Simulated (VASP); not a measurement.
# TiC (P4mm) in VASP: single point with PBE

Aim: the single point of TiC with PBE.

All numbers are computed with VASP 6.6.1; they aren't measurements. Logs are shortened: lines on timing, memory, paths and dates and some standing lists are left out, and cuts for length are marked.

## 1. The cell of the first run

Symmetry: P4mm, No. 99, tetragonal system. The conventional cell has a = 4.016 Å, b = 4.016 Å, c = 4.872 Å, α = 90.00°, β = 90.00°, γ = 90.00°. Ti (site symmetry 4mm) has 4 Ti at 2.13 Å within 2.8 Å. Ti (site symmetry 2mm) has 1 C at 1.76 Å and 2 Ti at 2.13 Å within 2.3 Å. C (site symmetry 2mm) has 1 Ti at 1.76 Å and 2 C at 2.01 Å within 2.3 Å. C (site symmetry 4mm) has 4 C at 2.01 Å and 4 Ti at 2.72 Å within 2.8 Å.

The cell was generated, and may not be a known phase.

## 2. Single point, PBE

INCAR

```
SYSTEM = TiC
PREC = Accurate
ENCUT = 520
EDIFF = 1E-6
ISMEAR = 0
SIGMA = 0.1
LREAL = .FALSE.
LASPH = .TRUE.
NELM = 60
ALGO = Normal
ISIF = 2
LWAVE = .FALSE.
LCHARG = .FALSE.
GGA = PE
NBANDS = 33
```

KPOINTS

```
Automatic mesh
0
G
  4 4 4
  0 0 0
```

POSCAR

```
TiC
1.0
    4.0160893900      0.0000000000      0.0000000000
    0.0000000000      4.0160893900      0.0000000000
    0.0000000000      0.0000000000      4.8715919900
Ti C
3 3
Direct
    0.5000000000      0.5000000000      0.7413562300
    0.0000000000      0.5000000000      0.5956304300
    0.5000000000      0.0000000000      0.5956304300
    0.0000000000      0.5000000000      0.2343346600
    0.5000000000      0.0000000000      0.2343346600
    0.0000000000      0.0000000000      0.2192310800
```

Potentials or basis: VASP PAW PBE potentials, release 64 (Ti_sv, C).

Launch:

```bash
cat potpaw_PBE.64/Ti_sv/POTCAR potpaw_PBE.64/C/POTCAR > POTCAR
mpirun -np 1 vasp_std > vasp.out
```

OUTCAR:

```text
SYSTEM = TiC
   PREC = Accurate
   ENCUT = 520
   EDIFF = 1E-6
   ISMEAR = 0
   LREAL = .FALSE.
   LASPH = .TRUE.
   NELM = 60
   ISIF = 2
   GGA = PE

 ion  position               nearest neighbor table
   1  0.500  0.500  0.741-   2 2.13   3 2.13   3 2.13   2 2.13
   2  0.000  0.500  0.596-   4 1.76   1 2.13   1 2.13   3 2.84   3 2.84   3 2.84   3 2.84
   3  0.500  0.000  0.596-   5 1.76   1 2.13   1 2.13   2 2.84   2 2.84   2 2.84   2 2.84
   4  0.000  0.500  0.234-   2 1.76   6 2.01   6 2.01
   5  0.500  0.000  0.234-   3 1.76   6 2.01   6 2.01
   6  0.000  0.000  0.219-   4 2.01   5 2.01   4 2.01   5 2.01

  LATTYP: Found a simple tetragonal cell.
 ALAT       =     4.0160893900
 C/A-ratio  =     1.2130188143

  Lattice vectors:

 A1 = (   4.0160893900,   0.0000000000,   0.0000000000)
 A2 = (   0.0000000000,   4.0160893900,   0.0000000000)
 A3 = (   0.0000000000,   0.0000000000,   4.8715919900)

Analysis of symmetry for initial positions (statically):
=====================================================================
 Subroutine PRICEL returns:
 Original cell was already a primitive cell.

 Routine SETGRP: Setting up the symmetry group for a
 simple tetragonal supercell.

 Subroutine GETGRP returns: Found  8 space group operations
 (whereof  8 operations were pure point group operations)
 out of a pool of 16 trial point group operations.

The static configuration has the point symmetry C_4v.

Analysis of symmetry for dynamics (positions and initial velocities):
=====================================================================
 Subroutine PRICEL returns:
 Original cell was already a primitive cell.

 Routine SETGRP: Setting up the symmetry group for a
 simple tetragonal supercell.

 Subroutine GETGRP returns: Found  8 space group operations
 (whereof  8 operations were pure point group operations)
 out of a pool of 16 trial point group operations.

The dynamic configuration has the point symmetry C_4v.

 Subroutine INISYM returns: Found  8 space group operations
 (whereof  8 operations are pure point group operations),
 and found     1 'primitive' translations

----------------------------------------------------------------------------------------

                                     Primitive cell

  volume of cell :      78.5738

  direct lattice vectors                    reciprocal lattice vectors
     4.016089390  0.000000000  0.000000000     0.248998442  0.000000000  0.000000000
     0.000000000  4.016089390  0.000000000     0.000000000  0.248998442  0.000000000
     0.000000000  0.000000000  4.871591990     0.000000000  0.000000000  0.205271706

  length of vectors
     4.016089390  4.016089390  4.871591990     0.248998442  0.248998442  0.205271706

  position of ions in fractional coordinates (direct lattice)
     0.500000000  0.500000000  0.741356230
     0.000000000  0.500000000  0.595630430
     0.500000000  0.000000000  0.595630430
     0.000000000  0.500000000  0.234334660
     0.500000000  0.000000000  0.234334660
     0.000000000  0.000000000  0.219231080

  ion indices of the primitive-cell ions
   primitive index   ion index
                 1           1
                 2           2
                 3           3
                 4           4
                 5           5
                 6           6

----------------------------------------------------------------------------------------

 KPOINTS: Automatic mesh

Automatic generation of k-mesh.
 Grid dimensions read from file:
 generate k-points for:    4    4    4

 Generating k-lattice:

  Cartesian coordinates                     Fractional coordinates (reciprocal lattice)
     0.062249610  0.000000000  0.000000000     0.250000000  0.000000000  0.000000000
     0.000000000  0.062249610  0.000000000     0.000000000  0.250000000  0.000000000
     0.000000000  0.000000000  0.051317927     0.000000000  0.000000000  0.250000000

  Length of vectors
     0.062249610  0.062249610  0.051317927

  Shift w.r.t. Gamma in fractional coordinates (k-lattice)
     0.000000000  0.000000000  0.000000000

 Subroutine IBZKPT returns following result:
 ===========================================

 Found     18 irreducible k-points:

 Following reciprocal coordinates:
            Coordinates               Weight
  0.000000  0.000000  0.000000      1.000000
  0.250000  0.000000  0.000000      4.000000
  0.500000  0.000000  0.000000      2.000000
  0.250000  0.250000  0.000000      4.000000
  0.500000  0.250000  0.000000      4.000000
  0.500000  0.500000  0.000000      1.000000
[... 10 lines left out ...]
  0.500000  0.250000  0.500000      4.000000
  0.500000  0.500000  0.500000      1.000000
   k-points           NKPTS =     18   k-points in BZ     NKDIM =     18   number of bands    NBANDS=     33
   number of dos      NEDOS =    301   number of ions     NIONS =      6
   total plane-waves  NPLWV =  32400
   dimension x,y,z NGX =    30 NGY =   30 NGZ =   36
   dimension x,y,z NGXF=    60 NGYF=   60 NGZF=   72
   ions per type =               3   3
   NGX,Y,Z   is equivalent  to a cutoff of  12.42, 12.42, 12.29 a.u.
   NGXF,Y,Z  is equivalent  to a cutoff of  24.84, 24.84, 24.57 a.u.
 SYSTEM =  TiC
   PREC   = accura    normal or accurate (medium, high low for compatibility)
   ISTART =      0    job   : 0-new  1-cont  2-samecut
   ICHARG =      2    charge: 1-file 2-atom 10-const
   ISPIN  =      1    spin polarized calculation?
   LNONCOLLINEAR =      F non collinear calculations
   LSORBIT =      F    spin-orbit coupling
   LASPH  =      T    aspherical Exc in radial PAW
   ENCUT  =  520.0 eV  38.22 Ry    6.18 a.u.   7.47  7.47  9.06*2*pi/ulx,y,z
   NELM   =     60;   NELMIN=  2; NELMDL= -5     # of ELM steps
   EDIFF  = 0.1E-05   stopping-criterion for ELM
   LREAL  =      F    real-space projection
   EDIFFG = 0.1E-04   stopping-criterion for IOM
   NSW    =      0    number of steps for IOM
   IBRION =     -1    ionic relax: 0-MD 1-quasi-New 2-CG
   NFREE  =      0    steps in history (QN), initial steepest desc. (CG)
   ISIF   =      2    stress and relaxation
   ISYM   =      2    0-nonsym 1-usesym 2-fastsym
   POTIM  = 0.5000    time-step for ionic-motion
   TEBEG  =    0.0;   TEEND  =   0.0 temperature during run
   PSTRESS=    0.0 pullay stress
   NELECT =      48.0000    total number of electrons
   NUPDOWN=      -1.0000    fix difference up-down
   EMIN   =  10.00;   EMAX   =-10.00  energy-range for DOS
   EFERMI =   0.00;   METHOD = LEGACY
   ISMEAR =     0;   SIGMA  =   0.10  broadening in eV -4-tet -1-fermi 0-gaus
   EFERMI_NEDOS =   21; number of points for ismear=-14 and -15
   IALGO  =     38    algorithm
   IMIX   =      4    mixing-type and parameters
     AMIX     =   0.40;   BMIX     =  1.00
     AMIX_MAG =   1.60;   BMIX_MAG =  1.00
  volume/ion in A,a.u.               =      13.10        88.37
  Fermi-wavevector in a.u.,A,eV,Ry     =   1.389087  2.624993 26.253284  1.929562
  Thomas-Fermi vector in A             =   2.513151
   LORBIT       =      0    0 simple, 1 ext, 2 COOP (PROOUT), +10 PAW based schemes
   GGA     = PE    functional components
   LHFCALC =     F    Hartree Fock is set to
   AEXX    =    0.0000 exact exchange contribution
   IVDW    =     0    specifies the selected vdW correction
   LEPSILON=     F    determine dielectric tensor
   LRPA    =     F    only Hartree local field effects (RPA)
 non-spin polarized calculation
 Gauss-broadening in eV      SIGMA  =   0.10
  energy-cutoff  :      520.00
  volume of cell :       78.57
 maximum number of plane-waves:      2146
 NGX is ok and might be reduce to    30

 number of electron      47.9999998 magnetization

 Free energy of the ion-electron system (eV)
  ---------------------------------------------------
  ext. energy  EPLUGINS =         0.00000000
  ---------------------------------------------------
  free energy    TOTEN  =       -34.33048764 eV

  energy without entropy =      -34.30594182  energy(sigma->0) =      -34.31821473

 E-fermi :   6.5508     XC(G=0): -11.1174

 val. band max:        6.5424678476   @ k =   0.5000   0.2500   0.0000
 cond. band min:       6.5534896811   @ k =   0.5000   0.2500   0.2500
 fundamental gap:      0.0110218334
 Fermi energy:         6.5508060574

 k-point     1 :       0.0000    0.0000    0.0000
  band No.  band energies     occupation
      1     -50.0644      2.00000
      2     -49.1979      2.00000
      3     -48.7140      2.00000
      4     -27.6796      2.00000
      5     -27.6796      2.00000
      6     -25.9462      2.00000
[... 25 lines left out ...]
     32      10.3836      0.00000
     33      10.6246      0.00000

 k-point     2 :       0.2500    0.0000    0.0000
  band No.  band energies     occupation
      1     -49.9760      2.00000
      2     -49.2229      2.00000
      3     -48.7979      2.00000
      4     -27.6525      2.00000
      5     -27.3380      2.00000
      6     -26.0225      2.00000
[... 25 lines left out ...]
     32       9.7637      0.00000
     33       9.9810      0.00000

 k-point     3 :       0.5000    0.0000    0.0000
  band No.  band energies     occupation
      1     -49.8637      2.00000
      2     -49.2721      2.00000
      3     -48.8814      2.00000
      4     -27.6244      2.00000
      5     -26.6286      2.00000
      6     -26.5671      2.00000
[... 25 lines left out ...]
     32       8.9595      0.00000
     33       9.7135      0.00000

 k-point     4 :       0.2500    0.2500    0.0000
  band No.  band energies     occupation
      1     -49.8764      2.00000
      2     -49.2348      2.00000
      3     -48.9061      2.00000
      4     -27.4214      2.00000
      5     -27.2040      2.00000
      6     -26.0746      2.00000
[... 457 lines left out ...]
     32       9.9297      0.00000
     33      10.9028      0.00000

 k-point    17 :       0.5000    0.2500    0.5000
  band No.  band energies     occupation
      1     -49.7402      2.00000
      2     -49.2717      2.00000
      3     -49.0256      2.00000
      4     -27.3336      2.00000
      5     -26.6041      2.00000
      6     -26.5161      2.00000
[... 25 lines left out ...]
     32      10.2458      0.00000
     33      10.4878      0.00000

 k-point    18 :       0.5000    0.5000    0.5000
  band No.  band energies     occupation
      1     -49.5151      2.00000
      2     -49.2713      2.00000
      3     -49.2713      2.00000
      4     -26.9217      2.00000
      5     -26.5748      2.00000
      6     -26.5748      2.00000
[... 25 lines left out ...]
     32       9.8023      0.00000
     33      11.0744      0.00000

------------------------ aborting loop because EDIFF is reached ----------------------------------------

  FORCE on cell =-STRESS in cart. coord.  units (eV):
  Direction    XX          YY          ZZ          XY          YZ          ZX
  --------------------------------------------------------------------------------------
  -------------------------------------------------------------------------------------
  Total        8.3352691      8.3352691      7.6764291      0.0000000      0.0000000      0.0000000
  in kB      169.9622842    169.9622842    156.5280514      0.0000000      0.0000000      0.0000000
  external PRESSURE =     165.4842066 kB  Pullay stress =       0.0000000 kB

 VOLUME and BASIS-vectors are now :
 -----------------------------------------------------------------------------
  energy-cutoff  :      520.00
  volume of cell :       78.57
      direct lattice vectors                 reciprocal lattice vectors
     4.016089390  0.000000000  0.000000000     0.248998442  0.000000000  0.000000000
     0.000000000  4.016089390  0.000000000     0.000000000  0.248998442  0.000000000
     0.000000000  0.000000000  4.871591990     0.000000000  0.000000000  0.205271706

 POSITION                                       TOTAL-FORCE (eV/Angst)
 -----------------------------------------------------------------------------------
      2.00804      2.00804      3.61159        -0.000000      0.000000      4.275772
      0.00000      2.00804      2.90167         0.000000     -0.000000      2.969183
      2.00804      0.00000      2.90167         0.000000      0.000000      2.969183
      0.00000      2.00804      1.14158        -0.000000     -0.000000     -5.850402
      2.00804      0.00000      1.14158        -0.000000      0.000000     -5.850402
      0.00000      0.00000      1.06800        -0.000000      0.000000      1.486666
 -----------------------------------------------------------------------------------
    total drift:                                0.000000     -0.000000     -0.000158

  FREE ENERGIE OF THE ION-ELECTRON SYSTEM (eV)
  ---------------------------------------------------
  free  energy   TOTEN  =       -34.3304876443 eV

  energy  without entropy=      -34.3059418230  energy(sigma->0) =      -34.31821473
```

Run time: 2.3 min. Hardware: 1 thread of AMD EPYC 7R13, shared host; peak memory 0.16 GiB.

Results:

```yaml
Free_energy: -34.3305 eV
Pressure: 16.5 GPa
Largest_force: 5.850 eV/Å
Band_gap_on_the_k_mesh: zero (bands 24 and 25 overlap by 0.47 eV)
```

Forces in eV/Å, atoms in the order of the input:
```
Ti   0.000  0.000  4.276
Ti   0.000  0.000  2.969
Ti   0.000  0.000  2.969
C    0.000  0.000 -5.850
C    0.000  0.000 -5.850
C    0.000  0.000  1.487
```

Caveat: the k points lie up to 0.39 Å⁻¹ apart; forces of over 1 eV/Å act on the atoms, so gaps and moduli don't describe the material at rest.
